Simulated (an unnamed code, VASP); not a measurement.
Two plane-wave programs on ZrO2

```
Zr O
1.0
     3.56502    0.00000    0.00000
     0.00000    3.56502    0.00000
     0.00000    0.00000    5.25115
Zr O
2 4
Cartesian
  0.0000 0.0000 0.0000
  1.7825 1.7825 2.6256
  0.0000 1.7825 1.5854
  0.0000 1.7825 4.2110
  1.7825 0.0000 3.6657
  1.7825 0.0000 1.0402
```

Change from the starting cell: epitaxial_xy strain -1.0%.

Alike in both runs: task single point; functional r2SCAN; k mesh 8 × 8 × 6; no spin polarisation.

|  | VASP | unnamed code |
| --- | --- | --- |
| version | VASP 6.6.1 | unnamed code |
| potentials or method | VASP PAW PBE potentials, release 64 (Zr_sv, O) | plane waves, PAW |
| plane-wave cutoff (eV) | 660 | 500 |
| occupations | gaussian, width 0.01 eV | fixed |
| valence electrons in the cell | 48 | 48 |

The unnamed code gave:

* gap on the k mesh at the Fermi level (eV): 4.71
* pressure (GPa): 4.0
* traceless stress, the component that is largest in VASP (GPa): -3.98
* rms of the force components (eV/Å): 0.000

Task: Estimate VASP's values.

Result: gap on the k mesh at the Fermi level (eV): 4.69; pressure (GPa): 4.2; traceless stress, the component that is largest in VASP (GPa): -4.06; rms of the force components (eV/Å): 0.013.

VASP's potentials were made for PBE, not for r2SCAN. Atom by atom the forces differ by 0.012 eV/Å (rms over components).

Cost of the runs:

- unnamed code: 5.6 s of wall time on 2 threads of an AMD EPYC 7R13 (Zen 3), started by `dft run input.yaml --threads 2 --pin off --max-ram 18432MiB --backend cpu --events-out ev --progress --plain --runs-dir out`.

Each run was timed once on a host shared with other jobs, which can slow it. A time includes anything else that the run computed. The unnamed code was a development build. These times show the scale of the cost.
